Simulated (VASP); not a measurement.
Set up this calculation in VASP 6.6.1, as the native input.

```yaml
Task: relaxation of cell and atoms
Functional: PBE
Potentials_or_basis: VASP PAW PBE potentials, release 64 (Ta_pv, H)
Cutoff: 500 eV
k_mesh: 7 × 7 × 5
Occupations: gaussian, width 0.2 eV
Spin: no spin polarisation
Dipole_correction: no
Further_INCAR_settings: ALGO = Normal; EDIFF = 1e-07; IBRION = 2; EDIFFG = -0.08; NSW = 36; ISIF = 3
```

The structure of TaH lies in POSCAR:

```
TaH
1.0
    1.6334335900     -2.2230164200      0.0000000000
    1.6334335900      2.2230164200      0.0000000000
    0.0000000000      0.0000000000      3.8251470600
Ta H
1 1
Direct
    0.5000000000      0.5000000000      0.0000000000
    0.0000000000      0.0000000000      0.5000000000
```

The cell was generated, and may not be a known phase.

One way to write it, as run:

INCAR

```
SYSTEM = TaH
ALGO = Normal
EDIFF = 1E-7
EDIFFG = -0.08
ENCUT = 500
GGA = PE
GGA_COMPAT = .False.
IBRION = 2
ISIF = 3
ISMEAR = 0
LASPH = .True.
LCHARG = .False.
LREAL = .False.
LWAVE = .False.
NELM = 120
NELMIN = 4
NSW = 36
PREC = Accurate
SIGMA = 0.2
```

KPOINTS

```
k-points
0
Gamma
  7 7 5
  0 0 0
```

Potentials or basis: VASP PAW PBE potentials, release 64 (Ta_pv, H).

The run is started by

```bash
$ cat potpaw_PBE.64/Ta_pv/POTCAR potpaw_PBE.64/H/POTCAR > POTCAR
$ mpirun -np 1 vasp_std > vasp.out
```

Results of the run:

```
Relaxed volume                        : 11.31 Å³/atom
Relaxed cell                          : a = 3.135 Å, b = 3.135 Å, c = 2.878 Å, α = 90.00°, β = 90.00°, γ = 126.95°
Space group after relaxing (to 0.1 Å) : Cmmm (No. 65)
Pressure after relaxing               : -0.3 GPa
Band gap on the k mesh                : zero (bands 6 and 7 overlap by 0.67 eV)
```

Caveat: the volume moved by over 15 % at a fixed basis, so the end points are rough; spin-orbit coupling is left out, which moves the levels of the heavy elements.

It took 2.1 min on 1 thread of Intel(R) Xeon(R) Processor (Emerald Rapids), with other jobs on the host, peak memory 0.15 GiB.
